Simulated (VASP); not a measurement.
# CsBr (Pm-3m) in VASP: a series of runs

The runs below take CsBr through single point, relaxation of the atoms, with PBE0, r2SCAN.

All numbers are computed with VASP 6.6.1; they aren't measurements. Logs are shortened: lines on timing, memory, paths and dates and some standing lists are left out, and cuts for length are marked.

## Step 1: The cell of the first run

It takes space group Pm-3m (No. 221, cubic). Conventional cell: a = 4.323 Å, b = 4.323 Å, c = 4.323 Å, α = 90.00°, β = 90.00°, γ = 90.00°. Cs (site symmetry m-3m) has 8 Br at 3.74 Å and 6 Cs at 4.32 Å within 4.9 Å. Br (site symmetry m-3m) has 8 Cs at 3.74 Å and 6 Br at 4.32 Å within 4.9 Å.

## Step 2: Single point, PBE0

File POSCAR:

```
CsBr
1.0
    4.3225248300      0.0000000000      0.0000000000
    0.0000000000      4.3225248300      0.0000000000
    0.0000000000      0.0000000000      4.3225248300
Cs Br
1 1
Direct
    0.0000000000      0.0000000000      0.0000000000
    0.5000000000      0.5000000000      0.5000000000
```

File INCAR.step1:

```
SYSTEM = CsBr
PREC = Accurate ; ENCUT = 400
EDIFF = 1E-5 ; ISMEAR = -1
SIGMA = 0.02 ; LREAL = .FALSE.
LASPH = .TRUE. ; NELM = 120
ALGO = Normal ; ISIF = 2
LWAVE = .TRUE. ; NBANDS = 15
GGA = PE ; GGA_COMPAT = .FALSE.
```

File INCAR.step2:

```
SYSTEM = CsBr
PREC = Accurate ; ENCUT = 400
EDIFF = 1E-6 ; ISMEAR = -1
SIGMA = 0.02 ; LREAL = .FALSE.
LASPH = .TRUE. ; NELM = 120
ALGO = Normal ; ISIF = 2
LWAVE = .FALSE. ; LCHARG = .TRUE.
GGA = PE ; LHFCALC = .TRUE.
AEXX = 0.25 ; PRECFOCK = Normal
LELF = .TRUE. ; LVHAR = .TRUE.
NBANDS = 15 ; ISTART = 1
GGA_COMPAT = .FALSE.
```

File KPOINTS:

```
regular mesh
0
G
  6 6 6
  0 0 0
```

Potentials or basis: VASP PAW PBE potentials, release 64 (Cs_sv, Br).

Command:

```bash
cat potpaw_PBE.64/Cs_sv/POTCAR potpaw_PBE.64/Br/POTCAR > POTCAR
cp INCAR.step1 INCAR
mpirun -np 1 vasp_std > vasp.out
cp INCAR.step2 INCAR
mpirun -np 1 vasp_std > vasp.out
```

OUTCAR:

```text
SYSTEM = CsBr
   PREC = Accurate
   ENCUT = 400
   EDIFF = 1E-6
   ISMEAR = -1
   LREAL = .FALSE.
   LASPH = .TRUE.
   NELM = 120
   ISIF = 2
   GGA = PE
   LHFCALC = .TRUE.
   AEXX = 0.25
   PRECFOCK = Normal
   ISTART = 1

 ion  position               nearest neighbor table
   1  0.000  0.000  0.000-
   2  0.500  0.500  0.500-

  LATTYP: Found a simple cubic cell.
 ALAT       =     4.3225248300

  Lattice vectors:

 A1 = (   4.3225248300,   0.0000000000,   0.0000000000)
 A2 = (   0.0000000000,   4.3225248300,   0.0000000000)
 A3 = (   0.0000000000,   0.0000000000,   4.3225248300)

Analysis of symmetry for initial positions (statically):
=====================================================================
 Subroutine PRICEL returns:
 Original cell was already a primitive cell.

 Routine SETGRP: Setting up the symmetry group for a
 simple cubic supercell.

 Subroutine GETGRP returns: Found 48 space group operations
 (whereof 48 operations were pure point group operations)
 out of a pool of 48 trial point group operations.

The static configuration has the point symmetry O_h .

Analysis of symmetry for dynamics (positions and initial velocities):
=====================================================================
 Subroutine PRICEL returns:
 Original cell was already a primitive cell.

 Routine SETGRP: Setting up the symmetry group for a
 simple cubic supercell.

 Subroutine GETGRP returns: Found 48 space group operations
 (whereof 48 operations were pure point group operations)
 out of a pool of 48 trial point group operations.

The dynamic configuration has the point symmetry O_h .

 Subroutine INISYM returns: Found 48 space group operations
 (whereof 48 operations are pure point group operations),
 and found     1 'primitive' translations

----------------------------------------------------------------------------------------

                                     Primitive cell

  volume of cell :      80.7630

  direct lattice vectors                    reciprocal lattice vectors
     4.322524830  0.000000000  0.000000000     0.231346271  0.000000000  0.000000000
     0.000000000  4.322524830  0.000000000     0.000000000  0.231346271  0.000000000
     0.000000000  0.000000000  4.322524830     0.000000000  0.000000000  0.231346271

  length of vectors
     4.322524830  4.322524830  4.322524830     0.231346271  0.231346271  0.231346271

  position of ions in fractional coordinates (direct lattice)
     0.000000000  0.000000000  0.000000000
     0.500000000  0.500000000  0.500000000

  ion indices of the primitive-cell ions
   primitive index   ion index
                 1           1
                 2           2

----------------------------------------------------------------------------------------

 KPOINTS: regular mesh

Automatic generation of k-mesh.
 Grid dimensions read from file:
 generate k-points for:    6    6    6

 Generating k-lattice:

  Cartesian coordinates                     Fractional coordinates (reciprocal lattice)
     0.038557712  0.000000000  0.000000000     0.166666667  0.000000000  0.000000000
     0.000000000  0.038557712  0.000000000     0.000000000  0.166666667  0.000000000
     0.000000000  0.000000000  0.038557712     0.000000000  0.000000000  0.166666667

  Length of vectors
     0.038557712  0.038557712  0.038557712

  Shift w.r.t. Gamma in fractional coordinates (k-lattice)
     0.000000000  0.000000000  0.000000000

 Subroutine IBZKPT returns following result:
 ===========================================

 Found     20 irreducible k-points:

 Following reciprocal coordinates:
            Coordinates               Weight
  0.000000  0.000000  0.000000      1.000000
  0.166667  0.000000  0.000000      6.000000
  0.333333  0.000000  0.000000      6.000000
  0.500000  0.000000  0.000000      3.000000
  0.166667  0.166667  0.000000     12.000000
  0.333333  0.166667  0.000000     24.000000
[... 12 lines left out ...]
  0.500000  0.500000  0.333333      6.000000
  0.500000  0.500000  0.500000      1.000000
   k-points           NKPTS =     20   k-points in BZ     NKDIM =    216   number of bands    NBANDS=     15
   number of dos      NEDOS =    301   number of ions     NIONS =      2
   total plane-waves  NPLWV =  21952
   dimension x,y,z NGX =    28 NGY =   28 NGZ =   28
   dimension x,y,z NGXF=    56 NGYF=   56 NGZF=   56
   ions per type =               1   1
   NGX,Y,Z   is equivalent  to a cutoff of  10.77, 10.77, 10.77 a.u.
   NGXF,Y,Z  is equivalent  to a cutoff of  21.54, 21.54, 21.54 a.u.
 SYSTEM =  CsBr
   PREC   = accura    normal or accurate (medium, high low for compatibility)
   ISTART =      1    job   : 0-new  1-cont  2-samecut
   ICHARG =      0    charge: 1-file 2-atom 10-const
   ISPIN  =      1    spin polarized calculation?
   LNONCOLLINEAR =      F non collinear calculations
   LSORBIT =      F    spin-orbit coupling
   LASPH  =      T    aspherical Exc in radial PAW
   ENCUT  =  400.0 eV  29.40 Ry    5.42 a.u.   7.05  7.05  7.05*2*pi/ulx,y,z
   NELM   =    120;   NELMIN=  2; NELMDL=  0     # of ELM steps
   EDIFF  = 0.1E-05   stopping-criterion for ELM
   LREAL  =      F    real-space projection
   EDIFFG = 0.1E-04   stopping-criterion for IOM
   NSW    =      0    number of steps for IOM
   IBRION =     -1    ionic relax: 0-MD 1-quasi-New 2-CG
   NFREE  =      0    steps in history (QN), initial steepest desc. (CG)
   ISIF   =      2    stress and relaxation
   ISYM   =      3    0-nonsym 1-usesym 2-fastsym
   POTIM  = 0.5000    time-step for ionic-motion
   TEBEG  =    0.0;   TEEND  =   0.0 temperature during run
   PSTRESS=    0.0 pullay stress
   NELECT =      16.0000    total number of electrons
   NUPDOWN=      -1.0000    fix difference up-down
   EMIN   =  10.00;   EMAX   =-10.00  energy-range for DOS
   EFERMI =   0.00;   METHOD = LEGACY
   ISMEAR =    -1;   SIGMA  =   0.02  broadening in eV -4-tet -1-fermi 0-gaus
   EFERMI_NEDOS =   21; number of points for ismear=-14 and -15
   IALGO  =     38    algorithm
   IMIX   =      1    mixing-type and parameters
     AMIX     =   0.40;   BMIX     =  1.00
     AMIX_MAG =   1.60;   BMIX_MAG =  1.00
  volume/ion in A,a.u.               =      40.38       272.51
  Fermi-wavevector in a.u.,A,eV,Ry     =   0.954357  1.803472 12.392138  0.910796
  Thomas-Fermi vector in A             =   2.083096
   LORBIT       =      0    0 simple, 1 ext, 2 COOP (PROOUT), +10 PAW based schemes
   GGA     = PE    functional components
   LHFCALC =     T    Hartree Fock is set to
   PRECFOCK=normal    Normal, Fast or Accurate (Low or Medium for compatibility)
   ENCUT4O =  -1.0   cutoff for four orbital integrals eV
   NKREDX  =     1    reduce k-point grid by
   NKREDY  =     1    reduce k-point grid by
   NKREDZ  =     1    reduce k-point grid by
   AEXX    =    0.2500 exact exchange contribution
   HFSCREEN=    0.0000 screening length (either q_TF or 0.3 A-1)
   HFSCREENC=   0.0000 screening length for correlation (either q_TF or 0.3 A-1)
   ENCUTFOCK=  -1.0 apply spherical cutoff to Coloumb kernel
   IVDW    =     0    specifies the selected vdW correction
   LEPSILON=     F    determine dielectric tensor
   LRPA    =     F    only Hartree local field effects (RPA)
 non-spin polarized calculation
  energy-cutoff  :      400.00
  volume of cell :       80.76
 maximum number of plane-waves:      1492
  NGX = 24; NGY = 24; NGZ = 24

 number of electron      16.0000003 magnetization

 Free energy of the ion-electron system (eV)
  ---------------------------------------------------
  ext. energy  EPLUGINS =         0.00000000
  ---------------------------------------------------
  free energy    TOTEN  =        -7.51355487 eV

  energy without entropy =       -7.51355487  energy(sigma->0) =       -7.51355487

 E-fermi :  -1.2269     XC(G=0):  -6.2914

 val. band max:       -1.6523694181   @ k =   0.5000   0.5000   0.0000
 cond. band min:       4.6392641166   @ k =   0.0000   0.0000   0.0000
 fundamental gap:      6.2916335347
 Fermi energy:        -1.2268784959

 k-point     1 :       0.0000    0.0000    0.0000
  band No.  band energies     occupation
      1     -22.8156      2.00000
      2     -15.0698      2.00000
      3      -8.3895      2.00000
      4      -8.3895      2.00000
      5      -8.3895      2.00000
      6      -1.6593      2.00000
      7      -1.6593      2.00000
      8      -1.6593      2.00000
      9       4.6393      0.00000
     10       5.1625      0.00000
     11       5.1625      0.00000
     12       9.5654      0.00000
     13       9.5654      0.00000
     14       9.5654      0.00000
     15      12.5023      0.00000

 k-point     2 :       0.1667    0.0000    0.0000
  band No.  band energies     occupation
      1     -22.8021      2.00000
      2     -15.0721      2.00000
      3      -8.4915      2.00000
      4      -8.3627      2.00000
      5      -8.3627      2.00000
      6      -2.0672      2.00000
      7      -1.7087      2.00000
      8      -1.7087      2.00000
      9       5.2924      0.00000
     10       5.3491      0.00000
     11       5.7779      0.00000
     12       9.4021      0.00000
     13       9.4021      0.00000
     14       9.7155      0.00000
     15      11.0714      0.00000

 k-point     3 :       0.3333    0.0000    0.0000
  band No.  band energies     occupation
      1     -22.7748      2.00000
      2     -15.0782      2.00000
      3      -8.6781      2.00000
      4      -8.3078      2.00000
      5      -8.3078      2.00000
      6      -2.7347      2.00000
      7      -1.8107      2.00000
      8      -1.8107      2.00000
      9       5.8464      0.00000
     10       6.6691      0.00000
     11       7.1609      0.00000
     12       9.2661      0.00000
     13       9.2661      0.00000
     14       9.3935      0.00000
     15      10.0871      0.00000

 k-point     4 :       0.5000    0.0000    0.0000
  band No.  band energies     occupation
      1     -22.7610      2.00000
      2     -15.0820      2.00000
      3      -8.7633      2.00000
      4      -8.2796      2.00000
      5      -8.2796      2.00000
      6      -3.0210      2.00000
      7      -1.8633      2.00000
      8      -1.8633      2.00000
      9       6.2367      0.00000
     10       7.5563      0.00000
     11       7.9281      0.00000
     12       8.5935      0.00000
     13       9.2974      0.00000
     14       9.2974      0.00000
     15      10.3346      0.00000
[... 235 lines left out ...]
 k-point    18 :       0.5000    0.3333    0.3333
  band No.  band energies     occupation
      1     -22.6931      2.00000
      2     -14.9222      2.00000
      3      -8.8600      2.00000
      4      -8.7264      2.00000
      5      -8.6669      2.00000
      6      -2.6433      2.00000
      7      -2.6431      2.00000
      8      -2.3577      2.00000
      9       7.2899      0.00000
     10       7.4610      0.00000
     11       8.1950      0.00000
     12       8.4998      0.00000
     13       9.1797      0.00000
     14       9.8814      0.00000
     15      12.0320      0.00000

 k-point    19 :       0.5000    0.5000    0.3333
  band No.  band energies     occupation
      1     -22.6819      2.00000
      2     -14.8985      2.00000
      3      -8.8386      2.00000
      4      -8.8386      2.00000
      5      -8.6521      2.00000
      6      -2.7194      2.00000
      7      -2.7194      2.00000
      8      -2.6076      2.00000
      9       7.8784      0.00000
     10       7.9140      0.00000
     11       8.1563      0.00000
     12       8.1563      0.00000
     13      10.1098      0.00000
     14      10.1098      0.00000
     15      11.8448      0.00000

 k-point    20 :       0.5000    0.5000    0.5000
  band No.  band energies     occupation
      1     -22.6709      2.00000
      2     -14.8775      2.00000
      3      -8.7868      2.00000
      4      -8.7868      2.00000
      5      -8.7868      2.00000
      6      -2.8656      2.00000
      7      -2.8656      2.00000
      8      -2.8656      2.00000
      9       8.6714      0.00000
     10       8.6714      0.00000
     11       8.6714      0.00000
     12       9.3857      0.00000
     13       9.3857      0.00000
     14       9.3857      0.00000
     15      11.9014      0.00000

------------------------ aborting loop because EDIFF is reached ----------------------------------------

  FORCE on cell =-STRESS in cart. coord.  units (eV):
  Direction    XX          YY          ZZ          XY          YZ          ZX
  --------------------------------------------------------------------------------------
  -------------------------------------------------------------------------------------
  Total        0.1231288      0.1231288      0.1231288     -0.0000000      0.0000000     -0.0000000
  in kB        2.4426299      2.4426299      2.4426299     -0.0000000      0.0000000     -0.0000000
  external PRESSURE =       2.4426299 kB  Pullay stress =       0.0000000 kB

 VOLUME and BASIS-vectors are now :
 -----------------------------------------------------------------------------
  energy-cutoff  :      400.00
  volume of cell :       80.76
      direct lattice vectors                 reciprocal lattice vectors
     4.322524830  0.000000000  0.000000000     0.231346271  0.000000000  0.000000000
     0.000000000  4.322524830  0.000000000     0.000000000  0.231346271  0.000000000
     0.000000000  0.000000000  4.322524830     0.000000000  0.000000000  0.231346271

 POSITION                                       TOTAL-FORCE (eV/Angst)
 -----------------------------------------------------------------------------------
      0.00000      0.00000      0.00000         0.000000      0.000000      0.000000
      2.16126      2.16126      2.16126         0.000000      0.000000      0.000000
 -----------------------------------------------------------------------------------
    total drift:                                0.000000      0.000000      0.000000

  FREE ENERGIE OF THE ION-ELECTRON SYSTEM (eV)
  ---------------------------------------------------
  free  energy   TOTEN  =        -7.5135548667 eV

  energy  without entropy=       -7.5135548667  energy(sigma->0) =       -7.51355487
```

Wall time 45 min (1 thread of Intel Xeon Platinum 8259CL at 2.50GHz (Skylake/Cascade Lake), shared host); peak memory 0.19 GiB.

Results:

```yaml
Free_energy: -7.5136 eV
Pressure: 0.2 GPa
Band_gap_on_the_k_mesh: 6.29 eV (least direct gap 6.30 eV)
```

Caveat: the PAW data sets were made with another functional, which shifts forces and pressure a little; spin-orbit coupling is left out, which moves the levels of the heavy elements.

## Step 3: Single point, r2SCAN, non-collinear spin, zero start, spin-orbit coupling

POSCAR is that of step 2.

File INCAR.step1:

```
ALGO = Normal
EDIFF = 1E-5
ENCUT = 550
GGA = PE
GGA_COMPAT = F
ISMEAR = -1
LASPH = T
LCHARG = F
LREAL = F
LSORBIT = T
LWAVE = T
MAGMOM = 0 0 0 0 0 0
NBANDS = 28
NELM = 200
PREC = Accurate
SIGMA = 0.02
```

File INCAR.step2:

```
ALGO = Normal
EDIFF = 1E-6
ENCUT = 550
GGA_COMPAT = F
ISIF = 2
ISMEAR = -1
ISTART = 1
LASPH = T
LCHARG = F
LMIXTAU = T
LORBIT = 11
LORBMOM = T
LREAL = F
LSORBIT = T
LWAVE = F
MAGMOM = 0 0 0 0 0 0
METAGGA = R2SCAN
NBANDS = 28
NELM = 200
PREC = Accurate
SIGMA = 0.02
```

File KPOINTS:

```
k-points
0
Gamma
  8 8 8
```

Potentials or basis: VASP PAW PBE potentials, release 64 (Cs_sv, Br).

Command:

```bash
cat potpaw_PBE.64/Cs_sv/POTCAR potpaw_PBE.64/Br/POTCAR > POTCAR
cp INCAR.step1 INCAR
mpirun -np 1 vasp_ncl > vasp.out
cp INCAR.step2 INCAR
mpirun -np 1 vasp_ncl > vasp.out
```

Run time: 13 min. Hardware: 1 thread of Oxide Virtual Turin-like, shared host; peak memory 0.51 GiB.

The run converged. Its results:

| Item | Value |
| --- | --- |
| Free energy | -42.5037 eV |
| Pressure | 0.1 GPa |
| Net moment | 0.00 μB per cell |
| Valence electrons inside the program's atomic spheres | Cs 6.59; Br 4.92 |

Moments on the atoms (μB; x, y, z):
```
Cs  0.00 0.00 0.00
Br  0.00 0.00 0.00
```

Caveat: the PAW data sets were made with another functional, which shifts forces and pressure a little.

## Step 4: Relaxation of the atoms, r2SCAN

This run uses another cell than the first one, of 37.96 Å³/atom.

File POSCAR:

```
CsBr
1.0
    4.2342852800      0.0000000000      0.0000000000
    0.0000000000      4.2342852800      0.0000000000
    0.0000000000      0.0000000000      4.2342852800
Cs Br
1 1
Direct
    0.0000000000      0.0000000000      0.0000000000
    0.5000000000      0.5000000000      0.5000000000
```

File INCAR.step1:

```
SYSTEM = CsBr
PREC = Accurate
ENCUT = 500
ISMEAR = -1
SIGMA = 0.02
LREAL = .False.
LASPH = .True.
NELM = 120
GGA = PE
ALGO = Normal
EDIFF = 1E-5
LWAVE = .True.
LCHARG = .False.
GGA_COMPAT = .False.
IBRION = 2
EDIFFG = -0.01
NELMIN = 4
NSW = 100
```

File INCAR.step2:

```
SYSTEM = CsBr
PREC = Accurate
ENCUT = 500
EDIFF = 1E-7
ISMEAR = -1
SIGMA = 0.02
LREAL = .False.
LASPH = .True.
NELM = 120
ALGO = Normal
ISIF = 2
LWAVE = .False.
LCHARG = .False.
METAGGA = R2SCAN
LMIXTAU = .True.
IBRION = 2
NSW = 50
EDIFFG = -0.01
ISTART = 1
GGA_COMPAT = .False.
NELMIN = 4
```

File KPOINTS:

```
Automatic mesh
0
Gamma
  8 8 8
  0 0 0
```

Command:

```bash
cat potpaw_PBE.64/Cs_sv/POTCAR potpaw_PBE.64/Br/POTCAR > POTCAR
cp INCAR.step1 INCAR
mpirun -np 1 vasp_std > vasp.out
cp INCAR.step2 INCAR
mpirun -np 1 vasp_std > vasp.out
```

Wall time 95 s (1 thread of Oxide Virtual Turin-like, shared host); peak memory 0.16 GiB.

Results (log left out):

| Quantity | Value |
| --- | --- |
| Free energy | -42.3070 eV |
| Pressure after relaxing | 1.2 GPa |
| Band gap on the k mesh | 5.35 eV |

Final structure:
```
Cs Br
1.0
     4.23429    0.00000    0.00000
     0.00000    4.23429    0.00000
     0.00000    0.00000    4.23429
Cs Br
1 1
Cartesian
  0.0000 0.0000 0.0000
  2.1171 2.1171 2.1171
```

Levels at points of the mesh, in eV from the valence-band top:
| k point | band 5 | band 6 | band 7 | band 8 | band 9 | band 10 | band 11 | band 12 |
| --- | --- | --- | --- | --- | --- | --- | --- | --- |
| (0.00, 0.00, 0.00) | -6.47 | 0.00 | 0.00 | 0.00 | 5.35 | 5.35 | 5.44 | 9.93 |
| (0.50, 0.00, 0.00) | -6.34 | -1.39 | -0.24 | -0.24 | 6.43 | 8.14 | 8.73 | 8.93 |
| (0.50, 0.50, 0.00) | -6.27 | -0.60 | -0.60 | -0.02 | 5.87 | 6.15 | 7.89 | 7.89 |
| (0.50, 0.50, 0.50) | -6.91 | -1.28 | -1.28 | -1.28 | 9.18 | 9.18 | 9.18 | 10.09 |

Caveat: the relaxation stopped at its first step, so nothing moved; the PAW data sets were made with another functional, which shifts forces and pressure a little; spin-orbit coupling is left out, which moves the levels of the heavy elements. A k mesh can miss the band edges.

## Step 5: Overview

```csv
task,level,spin,cell,k mesh,cutoff (eV),grid for exact exchange (PRECFOCK),share of exact exchange,gap on the mesh (eV),pressure (GPa)
single point,PBE0,off,"a = 4.323 Å, 2 atoms",6 × 6 × 6,400,Normal,0.25,6.29,0.2
single point,r2SCAN,"non-collinear, zero start, SOC","a = 4.323 Å, 2 atoms",8 × 8 × 8,550,-,-,-,0.1
relaxation of the atoms,r2SCAN,off,"atoms relaxed from a = 4.234 Å, 2 atoms",8 × 8 × 8,500,-,-,5.35,1.2
```

Alike in all rows: potentials or basis VASP PAW PBE potentials, release 64 (Cs_sv, Br); smearing fermi-dirac 0.02 eV.

Caveats: the PAW data sets were made with another functional, which shifts forces and pressure a little; spin-orbit coupling is left out, which moves the levels of the heavy elements (at least some runs); the relaxation stopped at its first step, so nothing moved (at least some runs).

Total energies depend on the potentials used, so only differences within one code and one set of settings carry meaning.
